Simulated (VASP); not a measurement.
# V (Im-3m) in VASP: single point with PBE

Aim: the single point of V with PBE.

Everything below comes from runs of VASP 6.6.1. Logs are shortened: lines on timing, memory, paths and dates and some standing lists are left out, and cuts for length are marked.

### Step 1. The cell of the first run

Symmetry: Im-3m, No. 229, cubic system. Conventional cell: a = 3.016 Å, b = 3.016 Å, c = 3.016 Å, α = 90.00°, β = 90.00°, γ = 90.00°. Within 3.4 Å of V (site symmetry m-3m) lie 14 V at 2.61 to 3.02 Å.

### Step 2. Single point, PBE, collinear spin, ferromagnetic start

The input, INCAR:

```
SYSTEM = V
PREC = Accurate
ENCUT = 500
EDIFF = 1E-6
ISMEAR = -1
SIGMA = 0.05
LREAL = .FALSE.
LASPH = .TRUE.
NELM = 200
ALGO = Normal
ISIF = 2
LWAVE = .FALSE.
LCHARG = .TRUE.
ISPIN = 2
MAGMOM = 2
LORBIT = 11
LMAXMIX = 4
GGA = PE
LELF = .TRUE.
LVHAR = .TRUE.
NBANDS = 16
GGA_COMPAT = .FALSE.
```

The input, KPOINTS:

```
regular mesh
0
G
  13 13 13
  0 0 0
```

The input, POSCAR:

```
V
1.0
   -1.5079800000      1.5079800000      1.5079800000
    1.5079800000     -1.5079800000      1.5079800000
    1.5079800000      1.5079800000     -1.5079800000
V
1
Direct
    0.0000000000      0.0000000000      0.0000000000
```

Potentials or basis: VASP PAW PBE potentials, release 64 (V_sv).

On the command line:

```sh
> cat potpaw_PBE.64/V_sv/POTCAR > POTCAR
> mpirun -np 1 vasp_std > vasp.out
```

OUTCAR:

```text
SYSTEM = V
   PREC = Accurate
   ENCUT = 500
   EDIFF = 1E-6
   ISMEAR = -1
   LREAL = .FALSE.
   LASPH = .TRUE.
   NELM = 200
   ISIF = 2
   ISPIN = 2
   LORBIT = 11
   GGA = PE

 ion  position               nearest neighbor table
   1  0.000  0.000  0.000-

  LATTYP: Found a body centered cubic cell.
 ALAT       =     3.0159600000

  Lattice vectors:

 A1 = (  -1.5079800000,   1.5079800000,   1.5079800000)
 A2 = (   1.5079800000,  -1.5079800000,   1.5079800000)
 A3 = (   1.5079800000,   1.5079800000,  -1.5079800000)

Analysis of symmetry for initial positions (statically):
=====================================================================
 Subroutine PRICEL returns:
 Original cell was already a primitive cell.

 Routine SETGRP: Setting up the symmetry group for a
 body centered cubic supercell.

 Subroutine GETGRP returns: Found 48 space group operations
 (whereof 48 operations were pure point group operations)
 out of a pool of 48 trial point group operations.

The static configuration has the point symmetry O_h .

Analysis of symmetry for dynamics (positions and initial velocities):
=====================================================================
 Subroutine PRICEL returns:
 Original cell was already a primitive cell.

 Routine SETGRP: Setting up the symmetry group for a
 body centered cubic supercell.

 Subroutine GETGRP returns: Found 48 space group operations
 (whereof 48 operations were pure point group operations)
 out of a pool of 48 trial point group operations.

The dynamic configuration has the point symmetry O_h .

Analysis of structural, dynamic, and magnetic symmetry:
=====================================================================
 Subroutine PRICEL returns:
 Original cell was already a primitive cell.

 Routine SETGRP: Setting up the symmetry group for a
 body centered cubic supercell.

 Subroutine GETGRP returns: Found 48 space group operations
 (whereof 48 operations were pure point group operations)
 out of a pool of 48 trial point group operations.

The overall configuration has the point symmetry O_h .

 Subroutine INISYM returns: Found 48 space group operations
 (whereof 48 operations are pure point group operations),
 and found     1 'primitive' translations

----------------------------------------------------------------------------------------

                                     Primitive cell

  volume of cell :      13.7166
[... 100 lines left out ...]
   EMIN   =  10.00;   EMAX   =-10.00  energy-range for DOS
   EFERMI =   0.00;   METHOD = LEGACY
   ISMEAR =    -1;   SIGMA  =   0.05  broadening in eV -4-tet -1-fermi 0-gaus
   EFERMI_NEDOS =   21; number of points for ismear=-14 and -15
   IALGO  =     38    algorithm
   IMIX   =      4    mixing-type and parameters
     AMIX     =   0.40;   BMIX     =  1.00
     AMIX_MAG =   1.60;   BMIX_MAG =  1.00
  volume/ion in A,a.u.               =      13.72        92.56
  Fermi-wavevector in a.u.,A,eV,Ry     =   1.608078  3.038826 35.183496  2.585914
  Thomas-Fermi vector in A             =   2.704005
   LORBIT       =     11    0 simple, 1 ext, 2 COOP (PROOUT), +10 PAW based schemes
   GGA     = PE    functional components
   LHFCALC =     F    Hartree Fock is set to
   AEXX    =    0.0000 exact exchange contribution
   IVDW    =     0    specifies the selected vdW correction
   LEPSILON=     F    determine dielectric tensor
   LRPA    =     F    only Hartree local field effects (RPA)
 spin polarized calculation
  energy-cutoff  :      500.00
  volume of cell :       13.72
 maximum number of plane-waves:       370
   NGX =  9   NGY =  9   NGZ =  9

 number of electron      12.9999993 magnetization       0.0020728

 Free energy of the ion-electron system (eV)
  ---------------------------------------------------
  ext. energy  EPLUGINS =         0.00000000
  ---------------------------------------------------
  free energy    TOTEN  =        -8.99616805 eV

  energy without entropy =       -8.98012942  energy(sigma->0) =       -8.98814873

 E-fermi :   9.4807     XC(G=0): -12.8066

 val. band max:        9.4782893956   @ k =   0.3077   0.0000   0.0000
 cond. band min:       9.4894497525   @ k =  -0.3077   0.3077   0.1538
 fundamental gap:      0.0111603569
 Fermi energy:         9.4806785176

 spin component 1

 k-point     1 :       0.0000    0.0000    0.0000
  band No.  band energies     occupation
      1     -54.2605      1.00000
      2     -27.5899      1.00000
      3     -27.5899      1.00000
      4     -27.5899      1.00000
      5       2.9355      1.00000
      6       9.8889      0.00028
[... 435 lines left out ...]
      5       6.1650      1.00000
      6       8.6992      1.00000
[... 8 lines left out ...]
     15      38.2829      0.00000
     16      38.8231      0.00000

 [... further k-points ...]

 spin component 2

 k-point     1 :       0.0000    0.0000    0.0000
  band No.  band energies     occupation
      1     -54.2588      1.00000
      2     -27.5883      1.00000
      3     -27.5883      1.00000
      4     -27.5883      1.00000
      5       2.9368      1.00000
      6       9.8908      0.00027
[... 435 lines left out ...]
      5       6.1664      1.00000
      6       8.7010      1.00000
[... 8 lines left out ...]
     15      38.2844      0.00000
     16      38.8242      0.00000

 [... further k-points ...]

------------------------ aborting loop because EDIFF is reached ----------------------------------------

  FORCE on cell =-STRESS in cart. coord.  units (eV):
  Direction    XX          YY          ZZ          XY          YZ          ZX
  --------------------------------------------------------------------------------------
  -------------------------------------------------------------------------------------
  Total       -0.2675509     -0.2675509     -0.2675509      0.0000000      0.0000000      0.0000000
  in kB      -31.2514540    -31.2514540    -31.2514540      0.0000000      0.0000000      0.0000000
  external PRESSURE =     -31.2514540 kB  Pullay stress =       0.0000000 kB

 VOLUME and BASIS-vectors are now :
 -----------------------------------------------------------------------------
  energy-cutoff  :      500.00
  volume of cell :       13.72
      direct lattice vectors                 reciprocal lattice vectors
    -1.507980000  1.507980000  1.507980000     0.000000000  0.331569384  0.331569384
     1.507980000 -1.507980000  1.507980000     0.331569384  0.000000000  0.331569384
     1.507980000  1.507980000 -1.507980000     0.331569384  0.331569384  0.000000000

 POSITION                                       TOTAL-FORCE (eV/Angst)
 -----------------------------------------------------------------------------------
      0.00000      0.00000      0.00000         0.000000      0.000000     -0.000000
 -----------------------------------------------------------------------------------
    total drift:                                0.000000     -0.000000      0.000000

  FREE ENERGIE OF THE ION-ELECTRON SYSTEM (eV)
  ---------------------------------------------------
  free  energy   TOTEN  =        -8.9961680503 eV

  energy  without entropy=       -8.9801294167  energy(sigma->0) =       -8.98814873

 total charge

# of ion       s       p       d       tot
------------------------------------------
    1        2.337   6.216   3.068  11.621

 magnetization (x)

# of ion       s       p       d       tot
------------------------------------------
    1        0.000   0.000   0.001   0.001
```

OSZICAR:

```text
N       E                     dE             d eps       ncg     rms          rms(c)
DAV:   1     0.903621711637E+02    0.90362E+02   -0.63763E+03  5456   0.867E+02
DAV:   2    -0.837963052520E+01   -0.98742E+02   -0.94630E+02  5832   0.265E+02
DAV:   3    -0.983568801650E+01   -0.14561E+01   -0.14547E+01  6320   0.353E+01
DAV:   4    -0.984131901869E+01   -0.56310E-02   -0.56310E-02  6256   0.230E+00
DAV:   5    -0.984136708435E+01   -0.48066E-04   -0.48064E-04  6352   0.198E-01    0.194E+01
DAV:   6    -0.897112829765E+01    0.87024E+00   -0.17431E+00  5480   0.213E+01    0.269E+00
DAV:   7    -0.899261701478E+01   -0.21489E-01   -0.12587E-01  5944   0.326E+00    0.203E+00
DAV:   8    -0.899809352398E+01   -0.54765E-02   -0.64327E-03  5800   0.986E-01    0.833E-01
DAV:   9    -0.899582707540E+01    0.22664E-02   -0.15196E-03  6200   0.466E-01    0.212E-01
DAV:  10    -0.899611348425E+01   -0.28641E-03   -0.91592E-04  5896   0.278E-01    0.583E-02
DAV:  11    -0.899615721538E+01   -0.43731E-04   -0.70224E-05  6304   0.763E-02    0.224E-02
DAV:  12    -0.899616747333E+01   -0.10258E-04   -0.68694E-06  5704   0.245E-02    0.746E-03
DAV:  13    -0.899616805026E+01   -0.57693E-06   -0.31680E-07  3504   0.545E-03
   1 F= -.89961681E+01 E0= -.89881487E+01  d E =-.160386E-01  mag=     0.0012
```

It used 30 s of CPU time on 1 thread of Intel(R) Xeon(R) Processor (Emerald Rapids), with other jobs on the host.

Results:

| Item | Value |
| --- | --- |
| Free energy | -8.9962 eV |
| Pressure | -3.1 GPa |
| Net moment | 0.00 μB per cell |
| Valence electrons inside the program's atomic spheres | V 11.62 |

Levels at points of the mesh, in eV from the Fermi level:
Spin up:
| k point | band 3 | band 4 | band 5 | band 6 | band 7 | band 8 | band 9 | band 10 |
| --- | --- | --- | --- | --- | --- | --- | --- | --- |
| (0.00, 0.00, 0.00) | -37.07 | -37.07 | -6.55 | 0.41 | 0.41 | 0.41 | 2.37 | 2.37 |
Spin down:
| k point | band 3 | band 4 | band 5 | band 6 | band 7 | band 8 | band 9 | band 10 |
| --- | --- | --- | --- | --- | --- | --- | --- | --- |
| (0.00, 0.00, 0.00) | -37.07 | -37.07 | -6.54 | 0.41 | 0.41 | 0.41 | 2.37 | 2.37 |

Caveat: the cell stands under tension; the moments typed at the start vanished in this run.
